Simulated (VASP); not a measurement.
A run of VASP 6.6.1 is set up as follows.

The input INCAR:

```
SYSTEM = Mg3Sb2
PREC = Accurate
ENCUT = 520
EDIFF = 1E-7
ISMEAR = 0
SIGMA = 0.1
LREAL = .False.
LASPH = .True.
NELM = 100
ALGO = Normal
ISIF = 2
LWAVE = .False.
LCHARG = .False.
GGA = PE
NBANDS = 16
```

File KPOINTS:

```
regular mesh
0
Gamma
  4 4 4
  0 0 0
```

POSCAR

```
Mg3Sb2
1.0
    5.2928320424      0.0000000000      0.0000000000
    0.0000000000      5.2928320424      0.0000000000
    0.0000000000      0.0000000000      5.2928320424
Mg Sb
3 2
Direct
    0.0000000000      0.5000000000      0.5000000000
    0.5000000000      0.0000000000      0.5000000000
    0.5000000000      0.5000000000      0.0000000000
    0.5000000000      0.5000000000      0.5000000000
    0.0000000000      0.0000000000      0.0000000000
```

Potentials or basis: VASP PAW PBE potentials, release 64 (Mg, Sb).

The run is started by

```sh
$ cat potpaw_PBE.64/Mg/POTCAR potpaw_PBE.64/Sb/POTCAR > POTCAR
$ mpirun -np 1 vasp_std > vasp.out
```

Task: What does it give for the pressure?

Result: 0.1 GPa.

Task: Predict the band gap on the k mesh.

Result: Zero (band 8 reaches 3.67 eV, above the bottom of band 9 at 3.52 eV).

Caveat: spin-orbit coupling is left out, which moves the levels of the heavy elements.

Cost: the PBE single point behind this (5 atoms in its input) took 18 s of wall time on one MPI rank of AMD EPYC 7R13 (Zen 3). The host was shared with other jobs, which can slow a run.
